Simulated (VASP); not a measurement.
# HfSi3O2 (P3m1) in VASP: single point with PBE

Aim: the single point of HfSi3O2 with PBE.

Everything below comes from runs of VASP 6.6.1. Logs are shortened: lines on timing, memory, paths and dates and some standing lists are left out, and cuts for length are marked.

## 1. The cell of the first run

Symmetry: P3m1, No. 156, trigonal system. The conventional cell has a = 2.930 Å, b = 2.930 Å, c = 13.394 Å, α = 90.00°, β = 90.00°, γ = 120.00°. Within 2.7 Å of Hf (site symmetry 3m) lie 3 O at 2.06 Å. Si (site symmetry 3m) has 3 Hf at 2.84 Å and 6 Si at 2.93 Å and 1 O at 3.46 Å within 3.7 Å. Within 2.6 Å of Si (site symmetry 3m) lie 3 O at 1.93 Å. Si (site symmetry 3m) has 9 Si at 2.77 to 2.93 Å and 4 O at 3.12 to 3.64 Å within 3.7 Å. Within 2.6 Å of O (site symmetry 3m) lie 3 Si at 1.93 Å. O (site symmetry 3m) has 3 Hf at 2.06 Å within 2.7 Å.

The cell was generated, and may not be a known phase.

## 2. Single point, PBE

Input file INCAR:

```
PREC     = Accurate       # precision mode
ENCUT    = 600            # plane-wave cutoff, eV
EDIFF    = 1E-6           # SCF threshold, eV
ISMEAR   = 0              # smearing method
SIGMA    = 0.2            # smearing width, eV
LREAL    = F              # projectors in reciprocal space
LASPH    = T              # aspherical terms in the spheres
NELM     = 120            # most SCF steps
ALGO     = Normal         # electronic algorithm
ISIF     = 2              # what is computed and relaxed
LWAVE    = F              # write WAVECAR
LCHARG   = T              # write CHGCAR
GGA      = PE             # functional
LELF     = T              # ELF
LVHAR    = T            
NBANDS   = 26             # bands
GGA_COMPAT= F
```

Input file KPOINTS:

```
Automatic mesh
0
Gamma
  7 7 2
```

Input file POSCAR:

```
HfSi3O2
1.0
    2.9302471373      0.0000000000      0.0000000000
   -1.4651235686      2.5376684602      0.0000000000
    0.0000000000      0.0000000000     13.3936162288
Hf Si O
1 3 2
Direct
    0.0000000000      0.0000000000      0.1166184636
    0.6666666667      0.3333333333      0.9461977024
    0.6666666667      0.3333333333      0.6087999892
    0.0000000000      0.0000000000      0.4454946068
    0.0000000000      0.0000000000      0.6782348403
    0.6666666667      0.3333333333      0.2046553477
```

Potentials or basis: VASP PAW PBE potentials, release 64 (Hf_pv, Si, O).

Command:

```bash
cat potpaw_PBE.64/Hf_pv/POTCAR potpaw_PBE.64/Si/POTCAR potpaw_PBE.64/O/POTCAR > POTCAR
mpirun -np 1 vasp_std > vasp.out
```

OUTCAR:

```text
PREC = Accurate
   ENCUT = 600
   EDIFF = 1E-6
   ISMEAR = 0
   LREAL = F
   LASPH = T
   NELM = 120
   ISIF = 2
   GGA = PE

 ion  position               nearest neighbor table
   1  0.000  0.000  0.117-   6 2.06   6 2.06   6 2.06   2 2.84   2 2.84   2 2.84
   2  0.667  0.333  0.946-   1 2.84   1 2.84   1 2.84
   3  0.667  0.333  0.609-   5 1.93   5 1.93   5 1.93   4 2.77   4 2.77   4 2.77
   4  0.000  0.000  0.445-   3 2.77   3 2.77   3 2.77
   5  0.000  0.000  0.678-   3 1.93   3 1.93   3 1.93
   6  0.667  0.333  0.205-   1 2.06   1 2.06   1 2.06

  LATTYP: Found a hexagonal cell.
 ALAT       =     2.9302471373
 C/A-ratio  =     4.5708145427

  Lattice vectors:

 A1 = (   2.9302471373,   0.0000000000,   0.0000000000)
 A2 = (  -1.4651235686,   2.5376684602,   0.0000000000)
 A3 = (   0.0000000000,   0.0000000000,  13.3936162288)

Analysis of symmetry for initial positions (statically):
=====================================================================
 Subroutine PRICEL returns:
 Original cell was already a primitive cell.

 Routine SETGRP: Setting up the symmetry group for a
 hexagonal supercell.

 Subroutine GETGRP returns: Found  6 space group operations
 (whereof  6 operations were pure point group operations)
 out of a pool of 24 trial point group operations.

The static configuration has the point symmetry C_3v.

Analysis of symmetry for dynamics (positions and initial velocities):
=====================================================================
 Subroutine PRICEL returns:
 Original cell was already a primitive cell.

 Routine SETGRP: Setting up the symmetry group for a
 hexagonal supercell.

 Subroutine GETGRP returns: Found  6 space group operations
 (whereof  6 operations were pure point group operations)
 out of a pool of 24 trial point group operations.

The dynamic configuration has the point symmetry C_3v.

 Subroutine INISYM returns: Found  6 space group operations
 (whereof  6 operations are pure point group operations),
 and found     1 'primitive' translations

----------------------------------------------------------------------------------------

                                     Primitive cell

  volume of cell :      99.5949

  direct lattice vectors                    reciprocal lattice vectors
     2.930247137  0.000000000  0.000000000     0.341268143  0.197031254  0.000000000
    -1.465123569  2.537668460  0.000000000     0.000000000  0.394062509  0.000000000
     0.000000000  0.000000000 13.393616229     0.000000000  0.000000000  0.074662435

  length of vectors
     2.930247137  2.930247137 13.393616229     0.394062509  0.394062509  0.074662435

  position of ions in fractional coordinates (direct lattice)
     0.000000000  0.000000000  0.116618464
     0.666666667  0.333333333  0.946197702
     0.666666667  0.333333333  0.608799989
     0.000000000  0.000000000  0.445494607
     0.000000000  0.000000000  0.678234840
     0.666666667  0.333333333  0.204655348

  ion indices of the primitive-cell ions
   primitive index   ion index
                 1           1
                 2           2
                 3           3
                 4           4
                 5           5
                 6           6

----------------------------------------------------------------------------------------

 KPOINTS: Automatic mesh

Automatic generation of k-mesh.
 Grid dimensions read from file:
 generate k-points for:    7    7    2

 Generating k-lattice:

  Cartesian coordinates                     Fractional coordinates (reciprocal lattice)
     0.048752592  0.028147322  0.000000000     0.142857143  0.000000000  0.000000000
     0.000000000  0.056294644  0.000000000     0.000000000  0.142857143  0.000000000
     0.000000000  0.000000000  0.037331217     0.000000000  0.000000000  0.500000000

  Length of vectors
     0.056294644  0.056294644  0.037331217

  Shift w.r.t. Gamma in fractional coordinates (k-lattice)
     0.000000000  0.000000000  0.000000000

 Subroutine IBZKPT returns following result:
 ===========================================

 Found     16 irreducible k-points:

 Following reciprocal coordinates:
            Coordinates               Weight
  0.000000  0.000000  0.000000      1.000000
  0.142857  0.000000  0.000000      6.000000
  0.285714  0.000000  0.000000      6.000000
  0.428571  0.000000  0.000000      6.000000
  0.142857  0.142857  0.000000      6.000000
  0.285714  0.142857  0.000000     12.000000
[... 8 lines left out ...]
  0.428571  0.142857  0.500000      6.000000
  0.285714  0.285714  0.500000      6.000000
   k-points           NKPTS =     16   k-points in BZ     NKDIM =     16   number of bands    NBANDS=     26
   number of dos      NEDOS =    301   number of ions     NIONS =      6
   total plane-waves  NPLWV =  62208
   dimension x,y,z NGX =    24 NGY =   24 NGZ =  108
   dimension x,y,z NGXF=    48 NGYF=   48 NGZF=  216
   ions per type =               1   3   2
   NGX,Y,Z   is equivalent  to a cutoff of  13.62, 13.62, 13.41 a.u.
   NGXF,Y,Z  is equivalent  to a cutoff of  27.23, 27.23, 26.81 a.u.
 SYSTEM =  unknown system
   PREC   = accura    normal or accurate (medium, high low for compatibility)
   ISTART =      0    job   : 0-new  1-cont  2-samecut
   ICHARG =      2    charge: 1-file 2-atom 10-const
   ISPIN  =      1    spin polarized calculation?
   LNONCOLLINEAR =      F non collinear calculations
   LSORBIT =      F    spin-orbit coupling
   LASPH  =      T    aspherical Exc in radial PAW
   ENCUT  =  600.0 eV  44.10 Ry    6.64 a.u.   5.85  5.85 26.75*2*pi/ulx,y,z
   NELM   =    120;   NELMIN=  2; NELMDL= -5     # of ELM steps
   EDIFF  = 0.1E-05   stopping-criterion for ELM
   LREAL  =      F    real-space projection
   EDIFFG = 0.1E-04   stopping-criterion for IOM
   NSW    =      0    number of steps for IOM
   IBRION =     -1    ionic relax: 0-MD 1-quasi-New 2-CG
   NFREE  =      0    steps in history (QN), initial steepest desc. (CG)
   ISIF   =      2    stress and relaxation
   ISYM   =      2    0-nonsym 1-usesym 2-fastsym
   POTIM  = 0.5000    time-step for ionic-motion
   TEBEG  =    0.0;   TEEND  =   0.0 temperature during run
   PSTRESS=    0.0 pullay stress
   NELECT =      34.0000    total number of electrons
   NUPDOWN=      -1.0000    fix difference up-down
   EMIN   =  10.00;   EMAX   =-10.00  energy-range for DOS
   EFERMI =   0.00;   METHOD = LEGACY
   ISMEAR =     0;   SIGMA  =   0.20  broadening in eV -4-tet -1-fermi 0-gaus
   EFERMI_NEDOS =   21; number of points for ismear=-14 and -15
   IALGO  =     38    algorithm
   IMIX   =      4    mixing-type and parameters
     AMIX     =   0.40;   BMIX     =  1.00
     AMIX_MAG =   1.60;   BMIX_MAG =  1.00
  volume/ion in A,a.u.               =      16.60       112.02
  Fermi-wavevector in a.u.,A,eV,Ry     =   1.144165  2.162159 17.811583  1.309114
  Thomas-Fermi vector in A             =   2.280858
   LORBIT       =      0    0 simple, 1 ext, 2 COOP (PROOUT), +10 PAW based schemes
   GGA     = PE    functional components
   LHFCALC =     F    Hartree Fock is set to
   AEXX    =    0.0000 exact exchange contribution
   IVDW    =     0    specifies the selected vdW correction
   LEPSILON=     F    determine dielectric tensor
   LRPA    =     F    only Hartree local field effects (RPA)
 non-spin polarized calculation
 Gauss-broadening in eV      SIGMA  =   0.20
  energy-cutoff  :      600.00
  volume of cell :       99.59
 maximum number of plane-waves:      3344
 NGX is ok and might be reduce to    24
   NGX = 11   NGY = 11   NGZ = 53

 number of electron      33.9999999 magnetization

 Free energy of the ion-electron system (eV)
  ---------------------------------------------------
  ext. energy  EPLUGINS =         0.00000000
  ---------------------------------------------------
  free energy    TOTEN  =       -40.47347416 eV

  energy without entropy =      -40.39503243  energy(sigma->0) =      -40.43425329

 E-fermi :   5.2873     XC(G=0):  -9.9012

 val. band max:        5.2815058968   @ k =   0.2857   0.1429   0.5000
 cond. band min:       5.4327193599   @ k =   0.4286   0.0000   0.0000
 fundamental gap:      0.1512134632
 Fermi energy:         5.2873113006

 k-point     1 :       0.0000    0.0000    0.0000
  band No.  band energies     occupation
      1     -25.5334      2.00000
      2     -24.7344      2.00000
      3     -24.7344      2.00000
      4     -16.6183      2.00000
      5     -13.8023      2.00000
      6      -6.5411      2.00000
[... 18 lines left out ...]
     25      11.6382      0.00000
     26      12.3599      0.00000

 k-point     2 :       0.1429    0.0000    0.0000
  band No.  band energies     occupation
      1     -25.4822      2.00000
      2     -25.0339      2.00000
      3     -24.7965      2.00000
      4     -16.4247      2.00000
      5     -13.6641      2.00000
      6      -6.1513      2.00000
[... 18 lines left out ...]
     25      11.2010      0.00000
     26      11.2429      0.00000

 k-point     3 :       0.2857    0.0000    0.0000
  band No.  band energies     occupation
      1     -25.7332      2.00000
      2     -25.2798      2.00000
      3     -24.9332      2.00000
      4     -15.9452      2.00000
      5     -13.4502      2.00000
      6      -5.1725      2.00000
[... 18 lines left out ...]
     25      11.2181      0.00000
     26      11.2835      0.00000

 k-point     4 :       0.4286    0.0000    0.0000
  band No.  band energies     occupation
      1     -26.1886      2.00000
      2     -25.1731      2.00000
      3     -25.0401      2.00000
      4     -15.5019      2.00000
      5     -13.3590      2.00000
      6      -5.1010      2.00000
[... 18 lines left out ...]
     25      11.6073      0.00000
     26      11.9789      0.00000
[... 264 lines left out ...]
      1     -25.9749      2.00000
      2     -25.2064      2.00000
      3     -25.1446      2.00000
      4     -15.6116      2.00000
      5     -13.3479      2.00000
      6      -4.7960      2.00000
[... 18 lines left out ...]
     25      10.6422      0.00000
     26      11.4236      0.00000

 k-point    15 :       0.4286    0.1429    0.5000
  band No.  band energies     occupation
      1     -26.1658      2.00000
      2     -25.2508      2.00000
      3     -25.1368      2.00000
      4     -15.3762      2.00000
      5     -13.3063      2.00000
      6      -4.9868      2.00000
[... 18 lines left out ...]
     25      11.0413      0.00000
     26      11.5073      0.00000

 k-point    16 :       0.2857    0.2857    0.5000
  band No.  band energies     occupation
      1     -25.9859      2.00000
      2     -25.5297      2.00000
      3     -25.1240      2.00000
      4     -15.3250      2.00000
      5     -13.2612      2.00000
      6      -4.5616      2.00000
[... 18 lines left out ...]
     25      10.8639      0.00000
     26      11.2651      0.00000

------------------------ aborting loop because EDIFF is reached ----------------------------------------

  FORCE on cell =-STRESS in cart. coord.  units (eV):
  Direction    XX          YY          ZZ          XY          YZ          ZX
  --------------------------------------------------------------------------------------
  -------------------------------------------------------------------------------------
  Total       -0.0835752     -0.0835752     -0.1959258     -0.0000000      0.0000000      0.0000000
  in kB       -1.3444697     -1.3444697     -3.1518478     -0.0000000      0.0000000      0.0000000
  external PRESSURE =      -1.9469291 kB  Pullay stress =       0.0000000 kB

 VOLUME and BASIS-vectors are now :
 -----------------------------------------------------------------------------
  energy-cutoff  :      600.00
  volume of cell :       99.59
      direct lattice vectors                 reciprocal lattice vectors
     2.930247137  0.000000000  0.000000000     0.341268143  0.197031254  0.000000000
    -1.465123569  2.537668460  0.000000000     0.000000000  0.394062509  0.000000000
     0.000000000  0.000000000 13.393616229     0.000000000  0.000000000  0.074662435

 POSITION                                       TOTAL-FORCE (eV/Angst)
 -----------------------------------------------------------------------------------
      0.00000      0.00000      1.56194         0.000000     -0.000000      0.215153
      1.46512      0.84589     12.67301         0.000000     -0.000000      0.022791
      1.46512      0.84589      8.15403         0.000000      0.000000      0.001484
      0.00000      0.00000      5.96678         0.000000     -0.000000     -0.029020
      0.00000      0.00000      9.08402         0.000000     -0.000000      0.016200
      1.46512      0.84589      2.74108        -0.000000      0.000000     -0.226607
 -----------------------------------------------------------------------------------
    total drift:                               -0.000000      0.000000     -0.000469

  FREE ENERGIE OF THE ION-ELECTRON SYSTEM (eV)
  ---------------------------------------------------
  free  energy   TOTEN  =       -40.4734741573 eV

  energy  without entropy=      -40.3950324272  energy(sigma->0) =      -40.43425329
```

Run time: 51 s. Hardware: 1 thread of Intel Xeon 8481C, shared host; peak memory 0.26 GiB.

What came out:

```yaml
Free_energy: -40.4735 eV
Pressure: -0.2 GPa
Largest_force: 0.227 eV/Å
Band_gap_on_the_k_mesh: zero (bands 17 and 18 overlap by 1.35 eV)
```

Forces in eV/Å, atoms in the order of the input:
```
Hf   0.000  0.000  0.215
Si   0.000  0.000  0.023
Si   0.000  0.000  0.001
Si   0.000  0.000 -0.029
O    0.000  0.000  0.016
O    0.000  0.000 -0.227
```

Caveat: spin-orbit coupling is left out, which moves the levels of the heavy elements.

The gap in the log of VASP goes by the Fermi energy; the results here count the filled bands.